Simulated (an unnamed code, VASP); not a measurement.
Cd2Se3S: VASP beside the unnamed code

The input INCAR:

```
ALGO = Normal
EDIFF = 1E-7
EDIFFG = -0.04
ENCUT = 600
GGA = PE
IBRION = 2
ISIF = 3
ISMEAR = 0
LASPH = True
LCHARG = False
LREAL = False
LWAVE = False
NELM = 60
NSW = 90
PREC = Accurate
SIGMA = 0.1
```

File KPOINTS:

```
k-points
0
Gamma
  3 3 3
```

Contents of POSCAR:

```
Cd2Se3S
1.0
    3.4325641000      1.9817918100      4.0592696100
   -3.4325641000      1.9817918100      4.0592696100
    0.0000000000     -3.9635836100      4.0592696100
Cd Se S
2 3 1
Direct
    0.7280314300      0.7280314300      0.7280314300
    0.2719685700      0.2719685700      0.2719685700
    0.5000000000      0.5000000000      0.0000000000
    0.0000000000      0.5000000000      0.5000000000
    0.5000000000      0.0000000000      0.5000000000
    0.0000000000      0.0000000000      0.0000000000
```

Input for the unnamed code:

```yaml
crystal:
  lattice:
    - [3.4325641, 1.98179181, 4.05926961]
    - [-3.4325641, 1.98179181, 4.05926961]
    - [0.0, -3.96358361, 4.05926961]
  atoms:
    - { symbol: Cd, position: [0.72803143, 0.72803143, 0.72803143] }
    - { symbol: Cd, position: [0.27196857, 0.27196857, 0.27196857] }
    - { symbol: Se, position: [0.5, 0.5, 0.0] }
    - { symbol: Se, position: [0.0, 0.5, 0.5] }
    - { symbol: Se, position: [0.5, 0.0, 0.5] }
    - { symbol: S, position: [0.0, 0.0, 0.0] }
basis:
  ecutwfc: 420
kpoints:
  mp_grid: { grid: [3, 3, 3] }
hamiltonian:
  xc: pbe
scf:
  occupations: { method: gaussian, width: 0.1 }
  lower_state_search: "off"
output:
  forces: true
  stress: true
  eigenvalues: true
relax:
  adjacent_minimum: "off"
  f_tol: 0.04
  max_steps: 70
  cell: { stress_tol: 0.4 }
```

Alike in both runs: task relaxation of cell and atoms; functional PBE; k mesh 3 × 3 × 3; occupations gaussian, width 0.1 eV; no spin polarisation.

```csv
,VASP,unnamed code
version,VASP 6.6.1,unnamed code
potentials or method,"VASP PAW PBE potentials, release 64 (Cd, Se, S), cutoff 600 eV","scalar-relativistic, plane waves, PAW"
valence electrons in the cell,48,94
```

|  | VASP | unnamed code | unnamed code less VASP |
| --- | --- | --- | --- |
| gap on the k mesh at the Fermi level, each at its own relaxed structure (eV) | none | none | - |
| relaxed volume (Å³/atom) | 33.71 | 26.67 | -7.036 |
| relaxed cell length with the largest relative difference (Å) | 5.870 | 5.787 | -0.0830 |

A gap of «none» marks a metal or a gap that the smearing closes. One of these differences is far larger than is usual between the two programs; its cause wasn't traced. VASP's potentials hold 48 valence electrons a cell and the unnamed code's 94, so a difference there can come from the potentials and not from the codes.

The k mesh is coarse, so the values compare programs but aren't converged. Noted on VASP's run: the volume moved by over 15 %.

Time and hardware:

|  | VASP | unnamed code |
| --- | --- | --- |
| wall time | not given | 53 s |
| run on | 1 core | 1 thread |
| processor | AMD EPYC 9R45 (Zen 5) | Arm Neoverse V1 |
| launch command | `mpirun -np 1 vasp_std > vasp.out` | `dft run input.yaml --threads 1 --pin off --max-ram 2560MiB --backend cpu --events-out ev --progress --plain --runs-dir out` |

Each time is that of a single run on a host shared with other jobs, which can slow it. The unnamed code's time covers its whole relaxation, of 11 steps. The unnamed code was a development build. These times show the scale of the cost.
